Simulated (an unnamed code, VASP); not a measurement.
Two plane-wave programs on Cr

Contents of INCAR:

```
SYSTEM = Cr
PREC     = Accurate       ! precision mode
ENCUT    = 520            ! plane-wave cutoff, eV
EDIFF    = 1E-6           ! SCF threshold, eV
ISMEAR   = 0              ! smearing method
SIGMA    = 0.05           ! smearing width, eV
LREAL    = .FALSE.        ! projectors in reciprocal space
LASPH    = .TRUE.         ! aspherical terms in the spheres
NELM     = 150            ! most SCF steps
ALGO     = Fast           ! electronic algorithm
ISIF     = 2              ! what is computed and relaxed
LWAVE    = .FALSE.        ! write WAVECAR
LCHARG   = .TRUE.         ! write CHGCAR
ISPIN    = 2              ! spin polarisation
MAGMOM   = 2 -2           ! initial moments
LORBIT   = 11             ! projections on sites
LMAXMIX  = 4              ! l up to which the mixer works
GGA      = PE             ! functional
LELF     = .TRUE.         ! ELF
LVHAR    = .TRUE.       
NBANDS   = 23             ! bands
```

KPOINTS

```
Automatic mesh
0
G
  12 12 12
  0 0 0
```

The input POSCAR:

```
Cr
1.0
    2.8482214440      0.0000000000      0.0000000000
    0.0000000000      2.8482214440      0.0000000000
    0.0000000000      0.0000000000      2.8482214440
Cr
2
Direct
    0.0000000000      0.0000000000      0.0000000000
    0.5000000000      0.5000000000      0.5000000000
```

Input for the unnamed code:

```yaml
crystal:
  lattice:
    - [2.848221444, 0.0, 0.0]
    - [0.0, 2.848221444, 0.0]
    - [0.0, 0.0, 2.848221444]
  atoms:
    - { symbol: Cr, position: [0.0, 0.0, 0.0], spin: 2.0 }
    - { symbol: Cr, position: [0.5, 0.5, 0.5], spin: -2.0 }
basis:
  ecutwfc: 420
  ecutrho_ratio: 4
kpoints:
  mp_grid: { grid: [12, 12, 12] }
hamiltonian:
  xc: pbe
scf:
  occupations: { method: gaussian, width: 0.05 }
  lower_state_search: "off"
output:
  forces: true
  stress: true
  eigenvalues: true
  populations: true
magnetization:
  spin_polarized: true
```

Alike in both runs: task single point; functional PBE; k mesh 12 × 12 × 12; occupations gaussian, width 0.05 eV; collinear spin.

|  | VASP | unnamed code |
| --- | --- | --- |
| version | VASP 6.6.1 | unnamed code |
| potentials or method | VASP PAW PBE potentials, release 64 (Cr_pv) | scalar-relativistic, plane waves, PAW |
| plane-wave cutoff (eV) | 520 | 420 |
| valence electrons in the cell | 24 | 28 |

```tsv
	VASP	unnamed code	unnamed code less VASP
gap on the k mesh at the Fermi level (eV)	none	none	-
pressure (GPa)	3.5	3.7	+0.21
net moment per atom (μB)	0.00	0.00	0.000
size of the moment on the site where the two differ most (μB)	0.99	0.90	-0.092
```

Site moments also hang on the region over which each program counts them. A gap of «none» marks a metal or a gap that the smearing closes. VASP's potentials hold 24 valence electrons a cell and the unnamed code's 28, so a difference there can come from the potentials and not from the codes.

Run times:

- unnamed code: 8 s of wall time on 1 thread of an Arm Neoverse N1, started by `dft run input.yaml --threads 1 --pin off --max-ram 2560MiB --backend cpu --events-out ev --progress --plain --runs-dir out`.

Each time is that of a single run on a shared host, so it is rough. A time includes anything else that the run computed. The unnamed code was a development build. These times show the scale of the cost.
